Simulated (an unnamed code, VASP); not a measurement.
**Ta6O: VASP beside the unnamed code**

```
Ta O
1.0
     4.64569    0.00000    0.00000
    -2.32284    4.02328    0.00000
     0.00000    0.00000   21.48649
Ta O
6 1
Direct
  0.66667 0.33333 0.18616
  0.33333 0.66667 0.23030
  0.00000 0.00000 0.27443
  0.66667 0.33333 0.31750
  0.33333 0.66667 0.35630
  0.00000 0.00000 0.39497
  0.44444 0.11111 0.53459
```

Alike in both runs: task single point; functional PBE; dispersion D3(BJ); k mesh 6 × 6 × 1; occupations gaussian, width 0.1 eV; no spin polarisation.

```csv
,VASP,unnamed code
version,VASP 6.6.1,unnamed code
potentials or method,"VASP PAW PBE potentials, release 64 (Ta_pv, O), cutoff 520 eV","scalar-relativistic, plane waves, PAW"
valence electrons in the cell,72,84
```

The unnamed code gave:

* gap on the k mesh at the Fermi level (eV): none
* rms of the force components (eV/Å): 0.753

Task: Which values does VASP return?

Result: gap on the k mesh at the Fermi level (eV): none; rms of the force components (eV/Å): 0.754.

Atom by atom the forces differ by 0.003 eV/Å (rms over components). A gap of «none» marks a metal or a gap that the smearing closes. VASP's potentials hold 72 valence electrons a cell and the unnamed code's 84, so a difference there can come from the potentials and not from the codes.

Spin-orbit coupling is off throughout.

How long it took:

- unnamed code: 101 s of wall time on 1 thread of an Arm Neoverse V1, started by `dft run input.yaml --threads 1 --pin off --max-ram 3072MiB --backend cpu --events-out ev --progress --plain --runs-dir out`.

Each run was timed once on a host shared with other jobs, which can slow it. A time includes anything else that the run computed. The unnamed code was a development build. These times show the scale of the cost.
